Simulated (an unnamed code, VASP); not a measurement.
## Al: VASP beside the unnamed code

```
Al
1.0
    -1.42871    1.42871    2.02049
     1.42871   -1.42871    2.02049
     1.42871    1.42871   -2.02049
Al
1
Cartesian
  0.0000 0.0000 2.0205
```

Alike in both runs: task single point; functional r2SCAN; k mesh 28 × 28 × 28; occupations gaussian, width 0.1 eV; no spin polarisation.

```csv
,VASP,unnamed code
version,VASP 6.6.1,unnamed code
potentials or method,"VASP PAW PBE potentials, release 64 (Al)","scalar-relativistic, plane waves, PAW"
plane-wave cutoff (eV),520,500
valence electrons in the cell,3,3
```

```tsv
	VASP	unnamed code	unnamed code less VASP
gap on the k mesh at the Fermi level (eV)	none	none	-
pressure (GPa)	-3.3	-3.0	+0.30
```

VASP's potentials were made for PBE, not for r2SCAN. A gap of «none» marks a metal or a gap that the smearing closes. The unnamed code's warnings: near symmetry operations not taken.

Cost of the runs:

- unnamed code: 63 s of wall time on 1 thread of an Arm Neoverse V1, started by `dft run input.yaml --threads 1 --pin off --max-ram 2560MiB --backend cpu --events-out ev --progress --plain --runs-dir out`.

Each time is that of a single run on a shared host, so it is rough. A time includes anything else that the run computed. The unnamed code was a development build. These times show the scale of the cost.
